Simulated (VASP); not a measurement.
Set up this calculation in VASP 6.6.1, as the native input.

```
Task                    : single point
Functional              : PBE
Potentials or basis     : VASP PAW PBE potentials, release 64 (Zr_sv, O, Ge_d)
Cutoff                  : 520 eV
k mesh                  : 9 × 9 × 4
Occupations             : gaussian, width 0.0736 eV
Spin                    : no spin polarisation
Dipole correction       : no
k mesh for the DOS      : 14 × 14 × 6
Occupations for the DOS : tetrahedron
Further INCAR settings  : ALGO = Normal; EDIFF = 1e-06
```

The system is ZrGeO.

```
CELL_PARAMETERS angstrom
3.57062 0.00000 0.00000
0.00000 3.57062 0.00000
0.00000 0.00000 8.04404
ATOMIC_POSITIONS crystal
Zr 0.00000 0.50000 0.27000
Zr 0.50000 0.00000 0.73000
O 0.00000 0.50000 0.62500
O 0.50000 0.00000 0.37500
Ge 0.00000 0.00000 0.00000
Ge 0.50000 0.50000 0.00000
```

These files were run (other wordings do the same):

POSCAR

```
ZrGeO
1.0
    3.5706190000      0.0000000000      0.0000000000
    0.0000000000      3.5706190000      0.0000000000
    0.0000000000      0.0000000000      8.0440360000
Zr O Ge
2 2 2
Direct
    0.0000000000      0.5000000000      0.2700000000
    0.5000000000      0.0000000000      0.7300000000
    0.0000000000      0.5000000000      0.6250000000
    0.5000000000      0.0000000000      0.3750000000
    0.0000000000      0.0000000000      0.0000000000
    0.5000000000      0.5000000000      0.0000000000
```

INCAR.step1

```
PREC = Accurate ; ENCUT = 520
EDIFF = 1E-6 ; ISMEAR = 0
SIGMA = 0.0736 ; LREAL = F
LASPH = T ; NELM = 80
ALGO = Normal ; ISIF = 2
LWAVE = F ; LCHARG = T
LMAXMIX = 4 ; GGA = PE
NBANDS = 41
```

KPOINTS.step1

```
regular mesh
0
Gamma
  9 9 4
```

INCAR.step2

```
PREC = Accurate ; ENCUT = 520
EDIFF = 1E-6 ; ISMEAR = -5
SIGMA = 0.0736 ; LREAL = F
LASPH = T ; NELM = 80
ALGO = Normal ; ISIF = 2
LWAVE = F ; LCHARG = F
LMAXMIX = 4 ; GGA = PE
LORBIT = 11 ; NEDOS = 2001
ICHARG = 11
```

KPOINTS.step2

```
regular mesh
0
Gamma
  14 14 6
```

Potentials or basis: VASP PAW PBE potentials, release 64 (Zr_sv, O, Ge_d).

Run with:

```bash
$ cat potpaw_PBE.64/Zr_sv/POTCAR potpaw_PBE.64/O/POTCAR potpaw_PBE.64/Ge_d/POTCAR > POTCAR
$ cp INCAR.step1 INCAR
$ cp KPOINTS.step1 KPOINTS
$ mpirun -np 1 vasp_std > vasp.out
$ cp INCAR.step2 INCAR
$ cp KPOINTS.step2 KPOINTS
$ mpirun -np 1 vasp_std > vasp.out
```

It gave:

```yaml
Valence_electrons_inside_the_program's_atomic_spheres: Zr 9.50; O 4.83; Ge 12.56
```

Wall time 3.8 min on 1 thread of Intel(R) Xeon(R) 6975P-C (Granite Rapids) (shared host), peak memory 0.55 GiB.
